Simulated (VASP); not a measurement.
The system is AlFe.

```
Al Fe
1.0
     2.93382    0.00000    0.00000
     0.00000    2.93382    0.00000
     0.00000    0.00000    2.93382
Al Fe
1 1
Direct
  0.00000 0.00000 0.00000
  0.50000 0.50000 0.50000
```

```yaml
Program: VASP 6.6.1
Task: relaxation of cell and atoms
Functional: RPBE
Potentials_or_basis: VASP PAW PBE potentials, release 64 (Al, Fe)
Cutoff: 600 eV
k_mesh: 9 × 9 × 9
Occupations: fermi-dirac, width 0.1 eV
Spin: no spin polarisation
```

At the start: pressure -6.8 GPa; volume 12.63 Å³/atom.

Problem. Where does the relaxation end?

Solution. Over 3 steps the energy falls by 12.2 meV/atom and the volume is 12.08 Å³/atom (-4.3 %); space group Pm-3m (No. 221, to 0.1 Å) before and after.

The path:
| step | energy change (eV) | largest force (eV/Å) | pressure (GPa) | volume (Å³) |
| --- | --- | --- | --- | --- |
| 1 | 0.0000 | 0.0000 | -6.81 | 25.25 |
| 2 | -0.0090 | 0.0000 | 6.21 | 23.34 |
| 3 | -0.0243 | 0.0000 | -0.02 | 24.16 |

Final structure:
```
Al Fe
1.0
     2.89081    0.00000    0.00000
     0.00000    2.89081    0.00000
     0.00000    0.00000    2.89081
Al Fe
1 1
Direct
  0.00000 0.00000 0.00000
  0.50000 0.50000 0.50000
```

Caveat: the PAW data sets were made with another functional, which shifts forces and pressure a little; the run has no spin polarisation.

The RPBE cell relaxation behind this (2 atoms in its input) took 21 s of wall time on one MPI rank of AMD EPYC 7R43 (Zen 3). The command was `mpirun -np 1 vasp_std > vasp.out`. The host was shared, so the time is rough.
